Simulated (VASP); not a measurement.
# Zn (Immm) in VASP: a series of runs, part 3 of 3

VASP 6.6.1.

## (5) Single point, PBEsol (normal strain along x -0.0300, normal strain along z +0.0200)

INCAR reads:

```
PREC = Accurate
ENCUT = 520
EDIFF = 1E-6
ISMEAR = 0
SIGMA = 0.15
LREAL = False
LASPH = True
NELM = 100
ALGO = Fast
ISIF = 2
LWAVE = False
LCHARG = False
GGA = PS
NBANDS = 12
```

KPOINTS reads:

```
Automatic mesh
0
Gamma
  20 20 20
```

POSCAR reads:

```
Zn
1.0
   -1.4841722663      1.5300745013      1.5606759913
    1.4841722663     -1.5300745013      1.5606759913
    1.4841722663      1.5300745013     -1.5606759913
Zn
1
Direct
    0.0000000000      0.0000000000      0.0000000000
```

Started as:

```bash
$ cat potpaw_PBE.64/Zn/POTCAR > POTCAR
$ mpirun -np 1 vasp_std > vasp.out
```

Wall time 2 min (1 thread of Intel Xeon Platinum 8259CL at 2.50GHz (Skylake/Cascade Lake), shared host); peak memory 0.28 GiB.

It converged, with:

```
Free energy            : -1.4975 eV
Pressure               : 1.2 GPa
Band gap on the k mesh : zero (bands 6 and 7 overlap by 4.81 eV)
```

Stress tensor (GPa, compression positive):
```
-0.17  0.00  0.00
 0.00  1.42  0.00
 0.00  0.00  2.31
```

Levels at points of the mesh, in eV from the Fermi level:
```tsv
k point	band 3	band 4	band 5	band 6	band 7	band 8	band 9	band 10
(0.00, 0.00, 0.00)	-8.04	-8.00	-7.52	-7.43	19.78	19.85	20.71	21.19
(0.50, 0.00, 0.00)	-7.57	-7.45	-7.09	-3.25	-1.19	12.57	13.91	16.57
(0.00, 0.50, 0.00)	-7.52	-7.40	-7.08	-3.07	-0.86	11.83	13.09	15.84
(0.50, 0.50, 0.00)	-7.47	-7.39	-7.08	-2.95	-0.66	11.38	12.58	15.40
(0.50, 0.50, 0.50)	-7.19	-7.18	-7.16	3.50	4.12	5.13	7.79	8.64
```

Caveat: the cell differs from its parent crystal (normal strain along x -0.0300, normal strain along z +0.0200); the PAW data sets were made with another functional, which shifts forces and pressure a little.

## (6) Single point, PBEsol (normal strain along x -0.0200, normal strain along z +0.0200)

INCAR reads:

```
SYSTEM = Zn
ALGO = Fast
EDIFF = 1E-6
ENCUT = 520
GGA = PS
ISIF = 2
ISMEAR = 0
LASPH = .TRUE.
LCHARG = .FALSE.
LREAL = .FALSE.
LWAVE = .FALSE.
NBANDS = 12
NELM = 100
PREC = Accurate
SIGMA = 0.15
```

KPOINTS reads:

```
k-points
0
G
  20 20 20
  0 0 0
```

POSCAR reads:

```
Zn
1.0
   -1.4994730113      1.5300745013      1.5606759913
    1.4994730113     -1.5300745013      1.5606759913
    1.4994730113      1.5300745013     -1.5606759913
Zn
1
Direct
    0.0000000000      0.0000000000      0.0000000000
```

Potentials or basis: VASP PAW PBE potentials, release 64 (Zn).

Started as:

```bash
$ cat potpaw_PBE.64/Zn/POTCAR > POTCAR
$ mpirun -np 1 vasp_std > vasp.out
```

OUTCAR:

```text
SYSTEM = Zn
   EDIFF = 1E-6
   ENCUT = 520
   GGA = PS
   ISIF = 2
   ISMEAR = 0
   LASPH = .TRUE.
   LREAL = .FALSE.
   NELM = 100
   PREC = Accurate

 ion  position               nearest neighbor table
   1  0.000  0.000  0.000-

  LATTYP: Found a body centered orthorhombic cell.
 ALAT       =     2.9989460226
 B/A-ratio  =     1.0204081632
 C/A-ratio  =     1.0408163265

  Lattice vectors:

 A1 = (  -1.4994730113,   1.5300745013,   1.5606759913)
 A2 = (   1.4994730113,  -1.5300745013,   1.5606759913)
 A3 = (   1.4994730113,   1.5300745013,  -1.5606759913)

Analysis of symmetry for initial positions (statically):
=====================================================================
 Subroutine PRICEL returns:
 Original cell was already a primitive cell.

 Routine SETGRP: Setting up the symmetry group for a
 body centered orthorhombic supercell.

 Subroutine GETGRP returns: Found  8 space group operations
 (whereof  8 operations were pure point group operations)
 out of a pool of  8 trial point group operations.

The static configuration has the point symmetry D_2h.

Analysis of symmetry for dynamics (positions and initial velocities):
=====================================================================
 Subroutine PRICEL returns:
 Original cell was already a primitive cell.

 Routine SETGRP: Setting up the symmetry group for a
 body centered orthorhombic supercell.

 Subroutine GETGRP returns: Found  8 space group operations
 (whereof  8 operations were pure point group operations)
 out of a pool of  8 trial point group operations.

The dynamic configuration has the point symmetry D_2h.

 Subroutine INISYM returns: Found  8 space group operations
 (whereof  8 operations are pure point group operations),
 and found     1 'primitive' translations

----------------------------------------------------------------------------------------
[... 116 lines left out ...]
   GGA     = PS    functional components
   LHFCALC =     F    Hartree Fock is set to
   AEXX    =    0.0000 exact exchange contribution
   IVDW    =     0    specifies the selected vdW correction
   LEPSILON=     F    determine dielectric tensor
   LRPA    =     F    only Hartree local field effects (RPA)
 non-spin polarized calculation
 RMM-DIIS sequential band-by-band and
 Gauss-broadening in eV      SIGMA  =   0.15
  energy-cutoff  :      520.00
  volume of cell :       14.32
 maximum number of plane-waves:       402
   NGX =  9   NGY =  9   NGZ =  9

 number of electron      11.9999993 magnetization

 Free energy of the ion-electron system (eV)
  ---------------------------------------------------
  ext. energy  EPLUGINS =         0.00000000
  ---------------------------------------------------
  free energy    TOTEN  =        -1.49718341 eV

  energy without entropy =       -1.49387413  energy(sigma->0) =       -1.49552877

 E-fermi :   3.5430     XC(G=0): -12.0330

 val. band max:        3.5402239895   @ k =  -0.4500   0.5000   0.2500
 cond. band min:       3.5533563759   @ k =  -0.4500  -0.4500   0.2000
 fundamental gap:      0.0131323864
 Fermi energy:         3.5430359496

 k-point     1 :       0.0000    0.0000    0.0000
  band No.  band energies     occupation
      1      -7.5050      2.00000
      2      -4.5126      2.00000
      3      -4.4684      2.00000
      4      -4.4295      2.00000
      5      -3.9344      2.00000
      6      -3.8693      2.00000
      7      23.3124      0.00000
      8      23.4211      0.00000
      9      23.9550      0.00000
     10      24.5943      0.00000
     11      25.1574      0.00000
     12      25.3547      0.00000
[... 331 lines left out ...]
 k-point    24 :      -0.4000    0.0500    0.0000
  band No.  band energies     occupation
      1      -5.2092      2.00000
      2      -4.7195      2.00000
      3      -4.0046      2.00000
      4      -3.8887      2.00000
      5      -3.7160      2.00000
      6      -2.2070      2.00000
      7       6.1678      0.00000
      8      15.8255      0.00000
      9      17.1647      0.00000
     10      20.9738      0.00000
     11      22.4741      0.00000
     12      27.7861      0.00000

 [... further k-points ...]

------------------------ aborting loop because EDIFF is reached ----------------------------------------

  FORCE on cell =-STRESS in cart. coord.  units (eV):
  Direction    XX          YY          ZZ          XY          YZ          ZX
  --------------------------------------------------------------------------------------
  -------------------------------------------------------------------------------------
  Total       -0.0460562      0.0218686      0.1044417      0.0000000      0.0000000      0.0000000
  in kB       -5.1519912      2.4462883     11.6831635      0.0000000      0.0000000      0.0000000
  external PRESSURE =       2.9924869 kB  Pullay stress =       0.0000000 kB

 VOLUME and BASIS-vectors are now :
 -----------------------------------------------------------------------------
  energy-cutoff  :      520.00
  volume of cell :       14.32
      direct lattice vectors                 reciprocal lattice vectors
    -1.499473011  1.530074501  1.560675991     0.000000000  0.326781473  0.320373994
     1.499473011 -1.530074501  1.560675991     0.333450483  0.000000000  0.320373994
     1.499473011  1.530074501 -1.560675991     0.333450483  0.326781473  0.000000000

 POSITION                                       TOTAL-FORCE (eV/Angst)
 -----------------------------------------------------------------------------------
      0.00000      0.00000      0.00000        -0.000000      0.000000      0.000000
 -----------------------------------------------------------------------------------
    total drift:                                0.000000     -0.000000      0.000000

  FREE ENERGIE OF THE ION-ELECTRON SYSTEM (eV)
  ---------------------------------------------------
  free  energy   TOTEN  =        -1.4971834100 eV

  energy  without entropy=       -1.4938741323  energy(sigma->0) =       -1.49552877
```

Run time: 2 min. Hardware: 1 thread of Intel Xeon Platinum 8259CL at 2.50GHz (Skylake/Cascade Lake), shared host; peak memory 0.29 GiB.

What came out:

```yaml
Free_energy: -1.4972 eV
Pressure: 0.3 GPa
Band_gap_on_the_k_mesh: zero (bands 6 and 7 overlap by 4.85 eV)
```

Levels at points of the mesh, in eV from the Fermi level:
```
           k point  band 4  band 5  band 6  band 7  band 8  band 9
(0.00, 0.00, 0.00)   -7.97   -7.48   -7.41   19.77   19.88   20.41
(0.50, 0.00, 0.00)   -7.42   -7.07   -3.16   -1.13   12.30   13.65
(0.00, 0.50, 0.00)   -7.38   -7.06   -3.04   -0.92   11.82   13.11
(0.50, 0.50, 0.00)   -7.37   -7.06   -2.92   -0.71   11.37   12.60
(0.50, 0.50, 0.50)   -7.15   -7.14    3.60    4.22    4.88    7.83
```

Caveat: the cell differs from its parent crystal (normal strain along x -0.0200, normal strain along z +0.0200); the PAW data sets were made with another functional, which shifts forces and pressure a little.

## (7) Overview

| cell | further INCAR settings | gap on the mesh (eV) | pressure (GPa) |
| --- | --- | --- | --- |
| a = 2.633 Å, angles 112.2, 109.0, 107.3°, 1 atom | ALGO = Fast; EDIFF = 1e-07; NBANDS = 12 | none | 2.1 |
| a = 2.633 Å, angles 111.4, 108.9, 108.1°, 1 atom | ALGO = Fast; EDIFF = 1e-07; NBANDS = 12 | none | 2.1 |
| a = 2.642 Å, angles 110.8, 109.2, 108.4°, 1 atom | ALGO = Fast; EDIFF = 1e-06; NBANDS = 12 | none | 1.1 |
| a = 2.642 Å, angles 111.6, 109.2, 107.6°, 1 atom | ALGO = Fast; EDIFF = 1e-06; NBANDS = 12 | none | 1.2 |
| a = 2.651 Å, angles 111.1, 109.5, 107.9°, 1 atom | ALGO = Fast; EDIFF = 1e-06; NBANDS = 12 | none | 0.3 |

Alike in all rows: task single point; level PBEsol; potentials or basis VASP PAW PBE potentials, release 64 (Zn); no spin polarisation; k mesh 20 × 20 × 20; cutoff (eV) 520; smearing gaussian 0.15 eV.

Caveats: the PAW data sets were made with another functional, which shifts forces and pressure a little.

Absolute energies hang on the potentials; compare differences alone.
